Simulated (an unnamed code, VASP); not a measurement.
## One calculation of NaI, two programs

File INCAR:

```
PREC = Accurate
ENCUT = 520
EDIFF = 1E-7
ISMEAR = 0
SIGMA = 0.02
LREAL = F
LASPH = T
NELM = 100
ALGO = Normal
ISIF = 2
LWAVE = F
LCHARG = F
GGA = PS
NBANDS = 22
```

KPOINTS

```
Automatic mesh
0
Gamma
  6 6 4
```

The input POSCAR:

```
NaI
1.0
    4.8104256697      0.0000000000      0.0000000000
    0.0000000000      4.3345156706      0.0000000000
    0.0000000000      0.0000000000      7.5484457928
Na I
2 2
Direct
    0.2500000000      0.5000000000      0.3087867683
    0.7500000000      0.5000000000      0.6912132317
    0.2500000000      0.0000000000      0.7726919808
    0.7500000000      0.0000000000      0.2273080192
```

Input for the unnamed code:

```yaml
crystal:
  lattice:
    - [4.8104256697, 0.0, 0.0]
    - [0.0, 4.3345156706, 0.0]
    - [0.0, 0.0, 7.5484457928]
  atoms:
    - { symbol: Na, position: [0.25, 0.5, 0.3087867683] }
    - { symbol: Na, position: [0.75, 0.5, 0.6912132317] }
    - { symbol: I, position: [0.25, 0.0, 0.7726919808] }
    - { symbol: I, position: [0.75, 0.0, 0.2273080192] }
basis:
  ecutwfc: 420
kpoints:
  mp_grid: { grid: [6, 6, 4] }
hamiltonian:
  xc: pbesol
scf:
  occupations: { method: gaussian, width: 0.02 }
output:
  forces: true
  stress: true
  eigenvalues: true
  populations: true
```

Alike in both runs: task single point; functional PBEsol; k mesh 6 × 6 × 4; occupations gaussian, width 0.02 eV; no spin polarisation.

```csv
,VASP,unnamed code
version,VASP 6.6.1,unnamed code
potentials or method,"VASP PAW PBE potentials, release 64 (Na_pv, I)","scalar-relativistic, plane waves, PAW"
plane-wave cutoff (eV),520,420
valence electrons in the cell,28,52
```

```tsv
	VASP	unnamed code	unnamed code less VASP
gap on the k mesh at the Fermi level (eV)	2.27	2.28	+0.004
least direct gap on the mesh (eV)	2.49	2.49	+0.004
pressure (GPa)	-1.6	-1.6	-0.02
traceless stress, the component that is largest in VASP (GPa)	0.72	0.74	+0.014
rms of the force components (eV/Å)	0.208	0.209	+0.0003
```

VASP's potentials were made for PBE, not for PBEsol. Atom by atom the forces differ by 0.000 eV/Å (rms over components). VASP's potentials hold 28 valence electrons a cell and the unnamed code's 52, so a difference there can come from the potentials and not from the codes.

Spin-orbit coupling is off throughout.

Time and hardware:

|  | unnamed code | VASP |
| --- | --- | --- |
| wall time | 32 s | not given |
| run on | 1 thread | 1 core |
| processor | not recorded | AMD EPYC 9R45 (Zen 5) |
| launch command | `dft run input.yaml --threads 1 --pin off --max-ram 1331MiB --backend cpu --events-out ev --progress --plain --runs-dir out` | `mpirun -np 1 vasp_std > vasp.out` |

Each run was timed once on a host shared with other jobs, which can slow it. A run may also have computed things that aren't shown. The unnamed code was a development build. These times show the scale of the cost.
